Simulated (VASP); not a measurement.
# NbSi2 (P6_422) in VASP: single point with PBE

Aim: the single point of NbSi2 with PBE.

All numbers are computed with VASP 6.6.1; they aren't measurements. Logs are shortened: lines on timing, memory, paths and dates and some standing lists are left out, and cuts for length are marked.

**1. The cell of the first run**

The structure is hexagonal, space group P6_422 (No. 181). The conventional cell has a = 4.823 Å, b = 4.823 Å, c = 6.629 Å, α = 90.00°, β = 90.00°, γ = 120.00°. Within 3.4 Å of Si (site symmetry 2) lie 5 Nb at 2.61 to 2.79 Å and 9 Si at 2.61 to 3.27 Å. Within 3.4 Å of Nb (site symmetry 222) lie 10 Si at 2.61 to 2.79 Å and 4 Nb at 3.27 Å.

**2. Single point, PBE**

Input file INCAR:

```
PREC     = Accurate       # precision mode
ENCUT    = 500            # plane-wave cutoff, eV
EDIFF    = 1E-6           # SCF threshold, eV
ISMEAR   = -1             # smearing method
SIGMA    = 0.1            # smearing width, eV
LREAL    = False          # projectors in reciprocal space
LASPH    = True           # aspherical terms in the spheres
NELM     = 120            # most SCF steps
ALGO     = Normal         # electronic algorithm
ISIF     = 2              # what is computed and relaxed
LWAVE    = False          # write WAVECAR
LCHARG   = False          # write CHGCAR
GGA      = PE             # functional
NBANDS   = 42             # bands
GGA_COMPAT= False
```

Input file KPOINTS:

```
regular mesh
0
Gamma
  8 8 5
```

Input file POSCAR:

```
NbSi2
1.0
    4.8230860000      0.0000000000      0.0000000000
   -2.4115430000      4.1769190000      0.0000000000
    0.0000000000      0.0000000000      6.6289770000
Si Nb
6 3
Direct
    0.1670000000      0.3340000000      0.0000000000
    0.8330000000      0.1670000000      0.6666700000
    0.6660000000      0.8330000000      0.3333300000
    0.8330000000      0.6660000000      0.0000000000
    0.1670000000      0.8330000000      0.6666700000
    0.3340000000      0.1670000000      0.3333300000
    0.5000000000      0.0000000000      0.0000000000
    0.5000000000      0.5000000000      0.6666700000
    0.0000000000      0.5000000000      0.3333300000
```

Potentials or basis: VASP PAW PBE potentials, release 64 (Si, Nb_sv).

On the command line:

```console
cat potpaw_PBE.64/Si/POTCAR potpaw_PBE.64/Nb_sv/POTCAR > POTCAR
mpirun -np 1 vasp_std > vasp.out
```

OUTCAR:

```text
PREC = Accurate
   ENCUT = 500
   EDIFF = 1E-6
   ISMEAR = -1
   LREAL = False
   LASPH = True
   NELM = 120
   ISIF = 2
   GGA = PE

 ion  position               nearest neighbor table
   1  0.167  0.334  0.000-   8 2.61   9 2.61   2 2.61   6 2.61   7 2.78   4 2.78   4 2.78   7 2.79
                             7 2.79   4 2.79
   2  0.833  0.167  0.667-   7 2.61   9 2.61   1 2.61   3 2.61   8 2.78   5 2.78   5 2.78   8 2.79
                             8 2.79   5 2.79
   3  0.666  0.833  0.333-   7 2.61   8 2.61   4 2.61   2 2.61   9 2.78   6 2.78   6 2.78   9 2.79
                             9 2.79   6 2.79
   4  0.833  0.666  0.000-   8 2.61   9 2.61   3 2.61   5 2.61   7 2.78   1 2.78   1 2.78   7 2.79
                             7 2.79   1 2.79
   5  0.167  0.833  0.667-   7 2.61   9 2.61   4 2.61   6 2.61   8 2.78   2 2.78   2 2.78   8 2.79
                             8 2.79   2 2.79
   6  0.334  0.167  0.333-   7 2.61   8 2.61   1 2.61   5 2.61   9 2.78   3 2.78   3 2.78   9 2.79
                             9 2.79   3 2.79
   7  0.500  0.000  0.000-   2 2.61   3 2.61   5 2.61   6 2.61   4 2.78   1 2.78   1 2.79   1 2.79
                             4 2.79   4 2.79
   8  0.500  0.500  0.667-   1 2.61   4 2.61   3 2.61   6 2.61   5 2.78   2 2.78   5 2.79   2 2.79
                             5 2.79   2 2.79
   9  0.000  0.500  0.333-   1 2.61   4 2.61   2 2.61   5 2.61   3 2.78   6 2.78   6 2.79   3 2.79
                             3 2.79   6 2.79

  LATTYP: Found a hexagonal cell.
 ALAT       =     4.8230860000
 C/A-ratio  =     1.3744264564

  Lattice vectors:

 A1 = (   4.8230860000,   0.0000000000,   0.0000000000)
 A2 = (  -2.4115430000,   4.1769190000,   0.0000000000)
 A3 = (   0.0000000000,   0.0000000000,   6.6289770000)

Analysis of symmetry for initial positions (statically):
=====================================================================
 Subroutine PRICEL returns:
 Original cell was already a primitive cell.

 Routine SETGRP: Setting up the symmetry group for a
 hexagonal supercell.

 Subroutine GETGRP returns: Found  4 space group operations
 (whereof  4 operations were pure point group operations)
 out of a pool of 24 trial point group operations.

The static configuration has the point symmetry D_2 .

Analysis of symmetry for dynamics (positions and initial velocities):
=====================================================================
 Subroutine PRICEL returns:
 Original cell was already a primitive cell.

 Routine SETGRP: Setting up the symmetry group for a
 hexagonal supercell.

 Subroutine GETGRP returns: Found  4 space group operations
 (whereof  4 operations were pure point group operations)
 out of a pool of 24 trial point group operations.

The dynamic configuration has the point symmetry D_2 .

 Subroutine INISYM returns: Found  4 space group operations
 (whereof  4 operations are pure point group operations),
 and found     1 'primitive' translations

----------------------------------------------------------------------------------------

                                     Primitive cell

  volume of cell :     133.5450

  direct lattice vectors                    reciprocal lattice vectors
     4.823086000  0.000000000  0.000000000     0.207336133  0.119705458  0.000000000
    -2.411543000  4.176919000  0.000000000     0.000000000  0.239410915  0.000000000
     0.000000000  0.000000000  6.628977000     0.000000000  0.000000000  0.150852839

  length of vectors
     4.823086000  4.823089464  6.628977000     0.239411087  0.239410915  0.150852839

  position of ions in fractional coordinates (direct lattice)
     0.167000000  0.334000000  0.000000000
     0.833000000  0.167000000  0.666670000
     0.666000000  0.833000000  0.333330000
     0.833000000  0.666000000  0.000000000
     0.167000000  0.833000000  0.666670000
     0.334000000  0.167000000  0.333330000
     0.500000000  0.000000000  0.000000000
     0.500000000  0.500000000  0.666670000
     0.000000000  0.500000000  0.333330000

  ion indices of the primitive-cell ions
   primitive index   ion index
                 1           1
                 2           2
                 3           3
                 4           4
                 5           5
                 6           6
                 7           7
                 8           8
                 9           9

----------------------------------------------------------------------------------------

 KPOINTS: regular mesh

Automatic generation of k-mesh.
 Grid dimensions read from file:
 generate k-points for:    8    8    5

 Generating k-lattice:

  Cartesian coordinates                     Fractional coordinates (reciprocal lattice)
     0.025917017  0.014963182  0.000000000     0.125000000  0.000000000  0.000000000
     0.000000000  0.029926364  0.000000000     0.000000000  0.125000000  0.000000000
     0.000000000  0.000000000  0.030170568     0.000000000  0.000000000  0.200000000

  Length of vectors
     0.029926386  0.029926364  0.030170568

  Shift w.r.t. Gamma in fractional coordinates (k-lattice)
     0.000000000  0.000000000  0.000000000

 Subroutine IBZKPT returns following result:
 ===========================================

 Found     63 irreducible k-points:

 Following reciprocal coordinates:
            Coordinates               Weight
  0.000000  0.000000  0.000000      1.000000
  0.125000  0.000000  0.000000      4.000000
  0.000000  0.125000  0.000000      2.000000
  0.250000  0.000000  0.000000      4.000000
  0.000000  0.250000  0.000000      2.000000
  0.375000  0.000000  0.000000      4.000000
[... 16 lines left out ...]
  0.125000  0.000000  0.200000      8.000000
  0.000000  0.125000  0.200000      4.000000
 [... further k-points ...]
   k-points           NKPTS =     63   k-points in BZ     NKDIM =     63   number of bands    NBANDS=     42
   number of dos      NEDOS =    301   number of ions     NIONS =      9
   total plane-waves  NPLWV =  62208
   dimension x,y,z NGX =    36 NGY =   36 NGZ =   48
   dimension x,y,z NGXF=    72 NGYF=   72 NGZF=   96
   ions per type =               6   3
   NGX,Y,Z   is equivalent  to a cutoff of  12.41, 12.41, 12.04 a.u.
   NGXF,Y,Z  is equivalent  to a cutoff of  24.82, 24.82, 24.08 a.u.
 SYSTEM =  unknown system
   PREC   = accura    normal or accurate (medium, high low for compatibility)
   ISTART =      0    job   : 0-new  1-cont  2-samecut
   ICHARG =      2    charge: 1-file 2-atom 10-const
   ISPIN  =      1    spin polarized calculation?
   LNONCOLLINEAR =      F non collinear calculations
   LSORBIT =      F    spin-orbit coupling
   LASPH  =      T    aspherical Exc in radial PAW
   ENCUT  =  500.0 eV  36.75 Ry    6.06 a.u.   8.79  8.79 12.09*2*pi/ulx,y,z
   NELM   =    120;   NELMIN=  2; NELMDL= -5     # of ELM steps
   EDIFF  = 0.1E-05   stopping-criterion for ELM
   LREAL  =      F    real-space projection
   EDIFFG = 0.1E-04   stopping-criterion for IOM
   NSW    =      0    number of steps for IOM
   IBRION =     -1    ionic relax: 0-MD 1-quasi-New 2-CG
   NFREE  =      0    steps in history (QN), initial steepest desc. (CG)
   ISIF   =      2    stress and relaxation
   ISYM   =      2    0-nonsym 1-usesym 2-fastsym
   POTIM  = 0.5000    time-step for ionic-motion
   TEBEG  =    0.0;   TEEND  =   0.0 temperature during run
   PSTRESS=    0.0 pullay stress
   NELECT =      63.0000    total number of electrons
   NUPDOWN=      -1.0000    fix difference up-down
   EMIN   =  10.00;   EMAX   =-10.00  energy-range for DOS
   EFERMI =   0.00;   METHOD = LEGACY
   ISMEAR =    -1;   SIGMA  =   0.10  broadening in eV -4-tet -1-fermi 0-gaus
   EFERMI_NEDOS =   21; number of points for ismear=-14 and -15
   IALGO  =     38    algorithm
   IMIX   =      4    mixing-type and parameters
     AMIX     =   0.40;   BMIX     =  1.00
     AMIX_MAG =   1.60;   BMIX_MAG =  1.00
  volume/ion in A,a.u.               =      14.84       100.13
  Fermi-wavevector in a.u.,A,eV,Ry     =   1.274420  2.408304 22.097843  1.624146
  Thomas-Fermi vector in A             =   2.407189
   LORBIT       =      0    0 simple, 1 ext, 2 COOP (PROOUT), +10 PAW based schemes
   GGA     = PE    functional components
   LHFCALC =     F    Hartree Fock is set to
   AEXX    =    0.0000 exact exchange contribution
   IVDW    =     0    specifies the selected vdW correction
   LEPSILON=     F    determine dielectric tensor
   LRPA    =     F    only Hartree local field effects (RPA)
 non-spin polarized calculation
  energy-cutoff  :      500.00
  volume of cell :      133.54
 maximum number of plane-waves:      3414
   NGX = 17   NGY = 17   NGZ = 25

 number of electron      62.9999999 magnetization

 Free energy of the ion-electron system (eV)
  ---------------------------------------------------
  ext. energy  EPLUGINS =         0.00000000
  ---------------------------------------------------
  free energy    TOTEN  =       -68.14760348 eV

  energy without entropy =      -68.02910248  energy(sigma->0) =      -68.08835298

 E-fermi :  11.2116     XC(G=0): -11.9223

 val. band max:       11.1811789676   @ k =   0.3750   0.0000   0.4000
 cond. band min:      11.2175351366   @ k =  -0.1250   0.3750   0.0000
 fundamental gap:      0.0363561690
 Fermi energy:        11.2115763897

 k-point     1 :       0.0000    0.0000    0.0000
  band No.  band energies     occupation
      1     -43.4545      2.00000
      2     -43.4200      2.00000
      3     -43.4200      2.00000
      4     -19.7026      2.00000
      5     -19.7026      2.00000
      6     -19.6935      2.00000
[... 34 lines left out ...]
     41      15.1584      0.00000
     42      15.3744      0.00000

 k-point     2 :       0.1250    0.0000    0.0000
  band No.  band energies     occupation
      1     -43.4533      2.00000
      2     -43.4212      2.00000
      3     -43.4200      2.00000
      4     -19.7238      2.00000
      5     -19.7055      2.00000
      6     -19.6739      2.00000
[... 34 lines left out ...]
     41      15.2748      0.00000
     42      15.3265      0.00000

 k-point     3 :       0.0000    0.1250    0.0000
  band No.  band energies     occupation
      1     -43.4533      2.00000
      2     -43.4211      2.00000
      3     -43.4200      2.00000
      4     -19.7238      2.00000
      5     -19.7055      2.00000
      6     -19.6739      2.00000
[... 34 lines left out ...]
     41      15.2676      0.00000
     42      15.3566      0.00000

 k-point     4 :       0.2500    0.0000    0.0000
  band No.  band energies     occupation
      1     -43.4500      2.00000
      2     -43.4243      2.00000
      3     -43.4200      2.00000
      4     -19.7449      2.00000
      5     -19.7121      2.00000
      6     -19.6575      2.00000
[... 844 lines left out ...]
     41      14.8666      0.00000
     42      14.9095      0.00000

 k-point    23 :       0.1250    0.0000    0.2000
  band No.  band energies     occupation
      1     -43.4514      2.00000
      2     -43.4292      2.00000
      3     -43.4139      2.00000
      4     -19.7379      2.00000
      5     -19.6991      2.00000
      6     -19.6482      2.00000
[... 34 lines left out ...]
     41      15.0308      0.00000
     42      15.4301      0.00000

 k-point    24 :       0.0000    0.1250    0.2000
  band No.  band energies     occupation
      1     -43.4514      2.00000
      2     -43.4292      2.00000
      3     -43.4139      2.00000
      4     -19.7379      2.00000
      5     -19.6991      2.00000
      6     -19.6482      2.00000
[... 34 lines left out ...]
     41      15.0302      0.00000
     42      15.4611      0.00000

 [... further k-points ...]

------------------------ aborting loop because EDIFF is reached ----------------------------------------

  FORCE on cell =-STRESS in cart. coord.  units (eV):
  Direction    XX          YY          ZZ          XY          YZ          ZX
  --------------------------------------------------------------------------------------
  -------------------------------------------------------------------------------------
  Total       -1.1074328     -1.1084521     -0.1901685      0.0000000      0.0000000      0.0000000
  in kB      -13.2861885    -13.2984163     -2.2815060      0.0000000      0.0000000      0.0000000
  external PRESSURE =      -9.6220370 kB  Pullay stress =       0.0000000 kB

 VOLUME and BASIS-vectors are now :
 -----------------------------------------------------------------------------
  energy-cutoff  :      500.00
  volume of cell :      133.54
      direct lattice vectors                 reciprocal lattice vectors
     4.823086000  0.000000000  0.000000000     0.207336133  0.119705458  0.000000000
    -2.411543000  4.176919000  0.000000000     0.000000000  0.239410915  0.000000000
     0.000000000  0.000000000  6.628977000     0.000000000  0.000000000  0.150852839

 POSITION                                       TOTAL-FORCE (eV/Angst)
 -----------------------------------------------------------------------------------
      0.00000      1.39509      0.00000         0.000000     -0.675251     -0.000000
      3.61490      0.69755      4.41934         0.584828     -0.337531     -0.000347
      1.20336      3.47937      2.20964         0.584828      0.337531      0.000347
      2.41154      2.78183      0.00000         0.000000      0.675251     -0.000000
     -1.20336      3.47937      4.41934        -0.584828      0.337531     -0.000347
      1.20818      0.69755      2.20964        -0.584828     -0.337531      0.000347
      2.41154      0.00000      0.00000         0.000000      0.000000     -0.000000
      1.20577      2.08846      4.41934         0.000000      0.000000     -0.000545
     -1.20577      2.08846      2.20964        -0.000000      0.000000      0.000545
 -----------------------------------------------------------------------------------
    total drift:                                0.000000     -0.000000      0.000000

  FREE ENERGIE OF THE ION-ELECTRON SYSTEM (eV)
  ---------------------------------------------------
  free  energy   TOTEN  =       -68.1476034762 eV

  energy  without entropy=      -68.0291024847  energy(sigma->0) =      -68.08835298
```

Run time: 9.5 min. Hardware: 1 thread of Oxide Virtual Turin-like, shared host; peak memory 0.35 GiB.

Results:

* Free energy: -68.1476 eV
* Pressure: -1.0 GPa
* Largest force: 0.675 eV/Å
* Band gap on the k mesh: zero (an odd number of electrons rules out a gap without spin polarisation)

Forces on the atoms (eV/Å):
```
Si   0.000 -0.675  0.000
Si   0.585 -0.338  0.000
Si   0.585  0.338  0.000
Si   0.000  0.675  0.000
Si  -0.585  0.338  0.000
Si  -0.585 -0.338  0.000
Nb   0.000  0.000  0.000
Nb   0.000  0.000 -0.001
Nb   0.000  0.000  0.001
```

Caveat: an odd number of electrons without spin polarisation forces a metal; a magnetic or distorted state may lie lower.

The gap in the log of VASP goes by the Fermi energy; the results here count the filled bands.